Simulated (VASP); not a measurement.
A run of VASP 6.6.1 is set up as follows.

INCAR

```
SYSTEM = SiO2
PREC     = Accurate       ! precision mode
ENCUT    = 520            ! plane-wave cutoff, eV
EDIFF    = 1E-6           ! SCF threshold, eV
ISMEAR   = -1             ! smearing method
SIGMA    = 0.3705         ! smearing width, eV
LREAL    = .False.        ! projectors in reciprocal space
LASPH    = .True.         ! aspherical terms in the spheres
NELM     = 120            ! most SCF steps
ALGO     = Normal         ! electronic algorithm
ISIF     = 2              ! what is computed and relaxed
LWAVE    = .False.        ! write WAVECAR
LCHARG   = .False.        ! write CHGCAR
GGA      = PE             ! functional
NBANDS   = 82             ! bands
GGA_COMPAT= .False.
```

KPOINTS

```
Automatic mesh
0
Gamma
  2 2 2
  0.5 0.5 0.5
```

Contents of POSCAR:

```
SiO2
1.0
    5.2202621087     -5.2202621087      0.0000000000
   -5.2202621087     -5.2202621087      0.0000000000
    0.0000000000      0.0000000000     -7.6628554856
Si O
8 16
Direct
   -0.0416259750      0.3812209921      0.4626850926
    0.4361920824      0.3594214162      0.0066334280
    0.4737241059     -0.1283385750      0.5349419688
   -0.0318466768     -0.1444450459     -0.0388895498
    0.6847241433      0.1021836622      0.2745299065
    0.1973900886      0.1597350828      0.7261719878
    0.2445212469      0.6378652893      0.2250719726
    0.7503145280      0.5752428590      0.7318115304
    0.7721135292     -0.0161359714      0.1062560819
    0.3892090009     -0.0063646229      0.6949663882
    0.3942546288      0.5858716356      0.1111854454
    0.8767835608      0.4106590733      0.6621082715
    0.8061725470      0.2528708277      0.3492241247
    0.2782817165      0.3082093325      0.8535396514
    0.3292905537      0.8074862741      0.4128283518
    0.8827314422      0.7334573284      0.8087742241
    0.5017080456      0.2370818695      0.1767902321
    0.1443811602      0.2734675904      0.5671161368
    0.1299264263      0.7814916023      0.0879326253
    0.6348923543      0.7283474318      0.6190606111
    0.5504360586      0.0115899353      0.3936579524
    0.0560560933     -0.0167153484      0.8062168224
   -0.0016580585      0.5490608403      0.2952489453
    0.5718732006      0.4871669175      0.8504154897
```

Potentials or basis: VASP PAW PBE potentials, release 64 (Si, O).

Command:

```sh
$ cat potpaw_PBE.64/Si/POTCAR potpaw_PBE.64/O/POTCAR > POTCAR
$ mpirun -np 1 vasp_std > vasp.out
```

Task: What does it give for the largest force?

Result: 12.499 eV/Å.

Task: Estimate the pressure.

Result: -5.6 GPa.

Task: Estimate the band gap on the k mesh.

Result: 2.92 eV (least direct gap 2.93 eV).

Stress tensor (GPa, compression positive):
```
-9.34 -1.31  2.31
-1.31 -1.21  1.37
 2.31  1.37 -6.35
```

Caveat: the stress differs along the axes, from -9 to -1 GPa; the atoms stand as in a frame of molecular dynamics; so wide a smearing shifts energies and pressures; a shifted mesh leaves out Γ, where band edges can lie; forces of over 1 eV/Å act on the atoms, so gaps and moduli don't describe the material at rest. A k mesh can miss the band edges.

Time and hardware: the PBE single point behind this (24 atoms in its input) took 4.6 min of wall time on one MPI rank of virtual AMD Turin. The host was shared, so the time is rough.
